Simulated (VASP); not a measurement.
# InOs in VASP: a series of runs

Runs on InOs. Level: PBE. Tasks: single point.

Program: VASP 6.6.1. These are calculated values, not measurements. Logs are shortened: lines on timing, memory, paths and dates and some standing lists are left out, and cuts for length are marked.

### Step 1. The cell of the first run

Symmetry: C2/m, No. 12, monoclinic system. The conventional cell has a = 9.215 Å, b = 2.981 Å, c = 5.422 Å, α = 90.00°, β = 104.54°, γ = 90.00°. In (site symmetry 2/m) has 6 Os at 2.78 Å and 6 In at 2.98 to 3.09 Å within 3.7 Å. In (site symmetry 2/m) has 6 Os at 2.83 to 3.13 Å and 6 In at 2.98 to 3.09 Å within 3.7 Å. Within 3.6 Å of Os (site symmetry m) lie 6 Os at 2.71 to 3.49 Å and 6 In at 2.78 to 3.13 Å.

### Step 2. Single point, PBE

INCAR

```
SYSTEM = InOs
ALGO = Fast
EDIFF = 1E-7
ENCUT = 520
GGA = PE
ISIF = 2
ISMEAR = 0
LASPH = .True.
LCHARG = .False.
LREAL = .False.
LWAVE = .False.
NBANDS = 29
NELM = 80
PREC = Accurate
SIGMA = 0.1
```

KPOINTS

```
k-points
0
Gamma
  6 6 4
  0 0 0
```

POSCAR

```
InOs
1.0
    4.6074409858     -1.4903895822      0.0000000000
    4.6074409858      1.4903895822      0.0000000000
   -1.3607527700      0.0000000000      5.2479638037
In Os
2 2
Direct
    0.5000000000      0.5000000000      0.0000000000
    0.0000000000      0.0000000000      0.5000000000
    0.7449885979      0.7449885979      0.7889864591
    0.2550114021      0.2550114021      0.2110135409
```

Potentials or basis: VASP PAW PBE potentials, release 64 (In_d, Os).

Run with:

```console
$ cat potpaw_PBE.64/In_d/POTCAR potpaw_PBE.64/Os/POTCAR > POTCAR
$ mpirun -np 1 vasp_std > vasp.out
```

OUTCAR:

```text
SYSTEM = InOs
   EDIFF = 1E-7
   ENCUT = 520
   GGA = PE
   ISIF = 2
   ISMEAR = 0
   LASPH = .True.
   LREAL = .False.
   NELM = 80
   PREC = Accurate

 ion  position               nearest neighbor table
   1  0.500  0.500  0.000-   3 2.78   4 2.78   4 2.78   4 2.78   3 2.78   3 2.78   2 3.09   2 3.09
                             2 3.09   2 3.09
   2  0.000  0.000  0.500-   3 2.83   3 2.83   4 2.83   4 2.83   1 3.09   1 3.09   1 3.09   1 3.09
                             3 3.13   4 3.13
   3  0.745  0.745  0.789-   4 2.71   4 2.71   1 2.78   1 2.78   1 2.78   2 2.83   2 2.83   2 3.13

   4  0.255  0.255  0.211-   3 2.71   3 2.71   1 2.78   1 2.78   1 2.78   2 2.83   2 2.83   2 3.13

  LATTYP: Found a base centered monoclinic cell.
 ALAT       =     9.2148819716
 B/A-ratio  =     0.3234744811
 C/A-ratio  =     0.5883428736
 COS(beta)  =    -0.2509914646

  Lattice vectors:

 A1 = (   4.6074409858,  -1.4903895822,   0.0000000000)
 A2 = (   4.6074409858,   1.4903895822,   0.0000000000)
 A3 = (  -1.3607527700,   0.0000000000,   5.2479638037)

Analysis of symmetry for initial positions (statically):
=====================================================================
 Subroutine PRICEL returns:
 Original cell was already a primitive cell.

 Routine SETGRP: Setting up the symmetry group for a
 base centered monoclinic supercell.

 Subroutine GETGRP returns: Found  4 space group operations
 (whereof  4 operations were pure point group operations)
 out of a pool of  4 trial point group operations.

The static configuration has the point symmetry C_2h.

Analysis of symmetry for dynamics (positions and initial velocities):
=====================================================================
 Subroutine PRICEL returns:
 Original cell was already a primitive cell.

 Routine SETGRP: Setting up the symmetry group for a
 base centered monoclinic supercell.

 Subroutine GETGRP returns: Found  4 space group operations
 (whereof  4 operations were pure point group operations)
 out of a pool of  4 trial point group operations.

The dynamic configuration has the point symmetry C_2h.

 Subroutine INISYM returns: Found  4 space group operations
 (whereof  4 operations are pure point group operations),
 and found     1 'primitive' translations

----------------------------------------------------------------------------------------

                                     Primitive cell

  volume of cell :      72.0743

  direct lattice vectors                    reciprocal lattice vectors
     4.607440986 -1.490389582  0.000000000     0.108520109 -0.335482753  0.028138349
     4.607440986  1.490389582  0.000000000     0.108520109  0.335482753  0.028138349
    -1.360752770  0.000000000  5.247963804     0.000000000  0.000000000  0.190550095

  length of vectors
     4.842496623  4.842496623  5.421510139     0.353718897  0.353718897  0.190550095

  position of ions in fractional coordinates (direct lattice)
     0.500000000  0.500000000  0.000000000
     1.000000000  1.000000000  0.500000000
     0.744988598  0.744988598  0.788986459
     0.255011402  0.255011402  0.211013541

  ion indices of the primitive-cell ions
   primitive index   ion index
                 1           1
                 2           2
                 3           3
                 4           4

----------------------------------------------------------------------------------------

 KPOINTS: k-points

Automatic generation of k-mesh.
 Grid dimensions read from file:
 generate k-points for:    6    6    4

 Generating k-lattice:

  Cartesian coordinates                     Fractional coordinates (reciprocal lattice)
     0.018086685 -0.055913792  0.004689725     0.166666667  0.000000000  0.000000000
     0.018086685  0.055913792  0.004689725     0.000000000  0.166666667  0.000000000
     0.000000000  0.000000000  0.047637524     0.000000000  0.000000000  0.250000000

  Length of vectors
     0.058953150  0.058953150  0.047637524

  Shift w.r.t. Gamma in fractional coordinates (k-lattice)
     0.000000000  0.000000000  0.000000000

 Subroutine IBZKPT returns following result:
 ===========================================

 Found     47 irreducible k-points:

 Following reciprocal coordinates:
            Coordinates               Weight
  0.000000  0.000000  0.000000      1.000000
  0.166667 -0.000000 -0.000000      4.000000
  0.333333 -0.000000 -0.000000      4.000000
  0.500000 -0.000000 -0.000000      2.000000
  0.166667  0.166667 -0.000000      2.000000
  0.333333  0.166667  0.000000      4.000000
[... 16 lines left out ...]
 -0.333333  0.166667  0.250000      4.000000
 -0.166667  0.166667  0.250000      4.000000
 [... further k-points ...]
   k-points           NKPTS =     47   k-points in BZ     NKDIM =     47   number of bands    NBANDS=     29
   number of dos      NEDOS =    301   number of ions     NIONS =      4
   total plane-waves  NPLWV =  51840
   dimension x,y,z NGX =    36 NGY =   36 NGZ =   40
   dimension x,y,z NGXF=    72 NGYF=   72 NGZF=   80
   ions per type =               2   2
   NGX,Y,Z   is equivalent  to a cutoff of  12.36, 12.36, 12.27 a.u.
   NGXF,Y,Z  is equivalent  to a cutoff of  24.72, 24.72, 24.53 a.u.
 SYSTEM =  InOs
   PREC   = accura    normal or accurate (medium, high low for compatibility)
   ISTART =      0    job   : 0-new  1-cont  2-samecut
   ICHARG =      2    charge: 1-file 2-atom 10-const
   ISPIN  =      1    spin polarized calculation?
   LNONCOLLINEAR =      F non collinear calculations
   LSORBIT =      F    spin-orbit coupling
   LASPH  =      T    aspherical Exc in radial PAW
   ENCUT  =  520.0 eV  38.22 Ry    6.18 a.u.   9.00  9.00 10.08*2*pi/ulx,y,z
   NELM   =     80;   NELMIN=  2; NELMDL= -5     # of ELM steps
   EDIFF  = 0.1E-06   stopping-criterion for ELM
   LREAL  =      F    real-space projection
   EDIFFG = 0.1E-05   stopping-criterion for IOM
   NSW    =      0    number of steps for IOM
   IBRION =     -1    ionic relax: 0-MD 1-quasi-New 2-CG
   NFREE  =      0    steps in history (QN), initial steepest desc. (CG)
   ISIF   =      2    stress and relaxation
   ISYM   =      2    0-nonsym 1-usesym 2-fastsym
   POTIM  = 0.5000    time-step for ionic-motion
   TEBEG  =    0.0;   TEEND  =   0.0 temperature during run
   PSTRESS=    0.0 pullay stress
   NELECT =      42.0000    total number of electrons
   NUPDOWN=      -1.0000    fix difference up-down
   EMIN   =  10.00;   EMAX   =-10.00  energy-range for DOS
   EFERMI =   0.00;   METHOD = LEGACY
   ISMEAR =     0;   SIGMA  =   0.10  broadening in eV -4-tet -1-fermi 0-gaus
   EFERMI_NEDOS =   21; number of points for ismear=-14 and -15
   IALGO  =     68    algorithm
   IMIX   =      4    mixing-type and parameters
     AMIX     =   0.40;   BMIX     =  1.00
     AMIX_MAG =   1.60;   BMIX_MAG =  1.00
  volume/ion in A,a.u.               =      18.02       121.60
  Fermi-wavevector in a.u.,A,eV,Ry     =   1.367407  2.584024 25.440198  1.869802
  Thomas-Fermi vector in A             =   2.493462
   LORBIT       =      0    0 simple, 1 ext, 2 COOP (PROOUT), +10 PAW based schemes
   GGA     = PE    functional components
   LHFCALC =     F    Hartree Fock is set to
   AEXX    =    0.0000 exact exchange contribution
   IVDW    =     0    specifies the selected vdW correction
   LEPSILON=     F    determine dielectric tensor
   LRPA    =     F    only Hartree local field effects (RPA)
 non-spin polarized calculation
 RMM-DIIS sequential band-by-band and
 Gauss-broadening in eV      SIGMA  =   0.10
  energy-cutoff  :      520.00
  volume of cell :       72.07
 maximum number of plane-waves:      1960
   NGX = 17   NGY = 17   NGZ = 21

 number of electron      42.0000006 magnetization

 Free energy of the ion-electron system (eV)
  ---------------------------------------------------
  ext. energy  EPLUGINS =         0.00000000
  ---------------------------------------------------
  free energy    TOTEN  =       -25.08599784 eV

  energy without entropy =      -25.06120282  energy(sigma->0) =      -25.07360033

 E-fermi :   9.0595     XC(G=0): -12.3154

 val. band max:        9.0594473600   @ k =   0.3333  -0.0000   0.5000
 cond. band min:       9.0699200320   @ k =   0.5000   0.5000   0.2500
 fundamental gap:      0.0104726719
 Fermi energy:         9.0594503472

 k-point     1 :       0.0000    0.0000    0.0000
  band No.  band energies     occupation
      1      -6.0449      2.00000
      2      -5.7736      2.00000
      3      -5.7475      2.00000
      4      -5.6371      2.00000
      5      -5.6244      2.00000
      6      -5.3722      2.00000
[... 21 lines left out ...]
     28      18.5163      0.00000
     29      19.0028      0.00000

 k-point     2 :       0.1667   -0.0000   -0.0000
  band No.  band energies     occupation
      1      -5.8604      2.00000
      2      -5.7007      2.00000
      3      -5.6759      2.00000
      4      -5.6146      2.00000
      5      -5.5972      2.00000
      6      -5.4713      2.00000
[... 21 lines left out ...]
     28      15.1381      0.00000
     29      17.7761      0.00000

 k-point     3 :       0.3333   -0.0000   -0.0000
  band No.  band energies     occupation
      1      -5.7677      2.00000
      2      -5.6699      2.00000
      3      -5.6073      2.00000
      4      -5.5506      2.00000
      5      -5.5318      2.00000
      6      -5.4687      2.00000
[... 21 lines left out ...]
     28      14.8985      0.00000
     29      15.5164      0.00000

 k-point     4 :       0.5000   -0.0000   -0.0000
  band No.  band energies     occupation
      1      -5.8010      2.00000
      2      -5.7400      2.00000
      3      -5.6826      2.00000
      4      -5.5464      2.00000
      5      -5.5295      2.00000
      6      -5.4944      2.00000
[... 21 lines left out ...]
     28      14.1274      0.00000
     29      14.7780      0.00000

 k-point     5 :       0.1667    0.1667   -0.0000
  band No.  band energies     occupation
      1      -6.0525      2.00000
      2      -5.7701      2.00000
      3      -5.7430      2.00000
      4      -5.6572      2.00000
      5      -5.6217      2.00000
      6      -5.3782      2.00000
[... 21 lines left out ...]
     28      17.0193      0.00000
     29      17.8966      0.00000
[... 510 lines left out ...]
     28      16.1980      0.00000
     29      16.9202      0.00000

 k-point    22 :       0.5000    0.1667    0.2500
  band No.  band energies     occupation
      1      -5.8907      2.00000
      2      -5.7524      2.00000
      3      -5.6790      2.00000
      4      -5.5804      2.00000
      5      -5.4489      2.00000
      6      -5.4267      2.00000
[... 21 lines left out ...]
     28      15.9816      0.00000
     29      16.5621      0.00000

 k-point    23 :      -0.3333    0.1667    0.2500
  band No.  band energies     occupation
      1      -5.9243      2.00000
      2      -5.8759      2.00000
      3      -5.7643      2.00000
      4      -5.5927      2.00000
      5      -5.4328      2.00000
      6      -5.3879      2.00000
[... 21 lines left out ...]
     28      14.6885      0.00000
     29      15.5754      0.00000

 k-point    24 :      -0.1667    0.1667    0.2500
  band No.  band energies     occupation
      1      -5.8799      2.00000
      2      -5.7605      2.00000
      3      -5.6676      2.00000
      4      -5.5575      2.00000
      5      -5.4492      2.00000
      6      -5.4228      2.00000
[... 21 lines left out ...]
     28      14.6518      0.00000
     29      14.9662      0.00000

 [... further k-points ...]

------------------------ aborting loop because EDIFF is reached ----------------------------------------

  FORCE on cell =-STRESS in cart. coord.  units (eV):
  Direction    XX          YY          ZZ          XY          YZ          ZX
  --------------------------------------------------------------------------------------
  -------------------------------------------------------------------------------------
  Total        0.2530695      0.1746290     -0.2901930      0.0000000      0.0000000      0.2592942
  in kB        5.6256145      3.8819199     -6.4508527      0.0000000      0.0000000      5.7639877
  external PRESSURE =       1.0188939 kB  Pullay stress =       0.0000000 kB

 VOLUME and BASIS-vectors are now :
 -----------------------------------------------------------------------------
  energy-cutoff  :      520.00
  volume of cell :       72.07
      direct lattice vectors                 reciprocal lattice vectors
     4.607440986 -1.490389582  0.000000000     0.108520109 -0.335482753  0.028138349
     4.607440986  1.490389582  0.000000000     0.108520109  0.335482753  0.028138349
    -1.360752770  0.000000000  5.247963804     0.000000000  0.000000000  0.190550095

 POSITION                                       TOTAL-FORCE (eV/Angst)
 -----------------------------------------------------------------------------------
      4.60744      0.00000      0.00000         0.000000      0.000000      0.000000
     -0.68038      0.00000      2.62398         0.000000     -0.000000      0.000000
      5.79137      0.00000      4.14057        -0.035904     -0.000000      0.063064
      2.06276      0.00000      1.10739         0.035904     -0.000000     -0.063064
 -----------------------------------------------------------------------------------
    total drift:                                0.000000     -0.000000     -0.000000

  FREE ENERGIE OF THE ION-ELECTRON SYSTEM (eV)
  ---------------------------------------------------
  free  energy   TOTEN  =       -25.0859978418 eV

  energy  without entropy=      -25.0612028155  energy(sigma->0) =      -25.07360033
```

Wall time 69 s (1 thread of Intel Xeon 6975P-C (Granite Rapids), shared host); peak memory 0.27 GiB.

What came out:

| Property | Result |
| --- | --- |
| Free energy | -25.0860 eV |
| Pressure | 0.1 GPa |
| Largest force | 0.073 eV/Å |
| Band gap on the k mesh | zero (bands 21 and 22 overlap by 0.76 eV) |

Forces in eV/Å, atoms in the order of the input:
```
In   0.000  0.000  0.000
In   0.000  0.000  0.000
Os  -0.036  0.000  0.063
Os   0.036  0.000 -0.063
```

Stress tensor (GPa, compression positive):
```
 0.56  0.00  0.58
 0.00  0.39  0.00
 0.58  0.00 -0.65
```

Caveat: the k points lie up to 0.37 Å⁻¹ apart, too coarse for converged energies and pressures of a metal; spin-orbit coupling is left out, which moves the levels of the heavy elements.

### Step 3. Single point, PBE

INCAR

```
PREC = Accurate ; ENCUT = 520
EDIFF = 1E-6 ; ISMEAR = 0
SIGMA = 0.2 ; LREAL = F
LASPH = T ; NELM = 60
ALGO = Fast ; ISIF = 2
LWAVE = F ; LCHARG = F
GGA = PE ; NBANDS = 29
```

KPOINTS

```
regular mesh
0
Gamma
  8 8 4
```

POSCAR

```
InOs
1.0
   -1.4901370205      2.5815762741     -0.0001680948
   -0.1483037792     -1.8070843313      4.4905001339
    4.6932526797      2.7098664255     -0.1509152954
In Os
2 2
Direct
    0.4999371348     -0.0000547472      0.4999519201
   -0.0000198638      0.0000164669      0.0000267043
    0.7450284380      0.4899224487      0.2889383791
    0.2550542910      0.5101158316      0.7110829965
```

Potentials or basis: VASP PAW PBE potentials, release 64 (In_d, Os).

Run with:

```console
$ cat potpaw_PBE.64/In_d/POTCAR potpaw_PBE.64/Os/POTCAR > POTCAR
$ mpirun -np 1 vasp_std > vasp.out
```

Wall time 2 min (1 thread of Intel Xeon 6975P-C (Granite Rapids), shared host); peak memory 0.36 GiB.

Results (log left out):

```yaml
Free_energy: -25.1584 eV
Pressure: 0.0 GPa
Largest_force: 0.022 eV/Å
Band_gap_on_the_k_mesh: zero (bands 21 and 22 overlap by 0.83 eV)
```

Forces in eV/Å, atoms in the order of the input:
```
In   0.001  0.002  0.004
In  -0.002  0.000  0.000
Os   0.019  0.009 -0.007
Os  -0.018 -0.011  0.003
```

Stress tensor (GPa, compression positive):
```
 0.09 -0.05 -0.01
-0.05  0.13  0.00
-0.01  0.00 -0.14
```

Levels at points of the mesh, in eV from the Fermi level:
| k point | band 18 | band 19 | band 20 | band 21 | band 22 | band 23 | band 24 | band 25 |
| --- | --- | --- | --- | --- | --- | --- | --- | --- |
| (0.00, 0.00, 0.00) | -1.63 | -1.48 | -1.12 | -0.03 | 0.24 | 1.70 | 2.07 | 3.22 |
| (0.50, 0.00, 0.00) | -2.05 | -1.57 | -1.15 | 0.38 | 0.57 | 1.93 | 2.52 | 3.03 |
| (0.00, 0.50, 0.00) | -1.64 | -1.54 | -0.63 | -0.45 | -0.01 | 0.70 | 1.73 | 2.05 |
| (0.50, 0.50, 0.00) | -2.05 | -1.57 | -1.15 | 0.38 | 0.57 | 1.93 | 2.52 | 3.03 |
| (0.00, 0.00, 0.50) | -1.47 | -1.42 | -0.83 | -0.06 | 0.16 | 1.04 | 2.09 | 4.33 |
| (0.50, 0.00, 0.50) | -1.27 | -1.04 | -0.40 | -0.35 | 1.32 | 1.38 | 2.51 | 2.80 |
| (0.00, 0.50, 0.50) | -1.55 | -1.53 | -1.38 | -0.53 | 0.05 | 0.15 | 0.93 | 3.95 |
| (0.50, 0.50, 0.50) | -1.27 | -1.04 | -0.40 | -0.35 | 1.32 | 1.38 | 2.51 | 2.80 |

Caveat: spin-orbit coupling is left out, which moves the levels of the heavy elements.

The gap in the log of VASP goes by the Fermi energy; the results here count the filled bands.